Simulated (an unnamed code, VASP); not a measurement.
## One calculation of WS2, two programs

```
W S
1.0
     3.02130    0.00000    0.00000
    -1.51065    2.61652    0.00000
     0.00000    0.00000   30.83257
W S
1 2
Direct
  0.33333 0.66667 0.29190
  0.66667 0.33333 0.34434
  0.66667 0.33333 0.23946
```

Change from the starting cell: hydrostatic strain -5.0%.

Alike in both runs: task single point; functional HSE06; k mesh 6 × 6 × 1; no spin polarisation.

```csv
,VASP,unnamed code
version,VASP 6.6.1,unnamed code
potentials or method,"VASP PAW PBE potentials, release 64 (W_sv, S)","plane waves, PAW"
plane-wave cutoff (eV),520,420
occupations,"gaussian, width 0.01 eV",fixed
valence electrons in the cell,26,26
```

|  | VASP | unnamed code | unnamed code less VASP |
| --- | --- | --- | --- |
| gap on the k mesh at the Fermi level (eV) | 2.36 | 2.37 | +0.010 |
| rms of the force components (eV/Å) | 0.133 | 0.105 | -0.0277 |

Atom by atom the forces differ by 0.028 eV/Å (rms over components). The unnamed code's warnings: stress exchange threshold loose, stress scf threshold loose.

Neither program's run includes spin-orbit coupling.

How long it took:

- unnamed code: 53 s of wall time on 4 threads of an Arm Neoverse V2, started by `dft run input.yaml --threads 4 --pin off --max-ram 5529MiB --backend cpu --events-out ev --progress --plain --runs-dir out`.

Each time is that of a single run on a host shared with other jobs, which can slow it. A time includes anything else that the run computed. The unnamed code was a development build. These times show the scale of the cost.
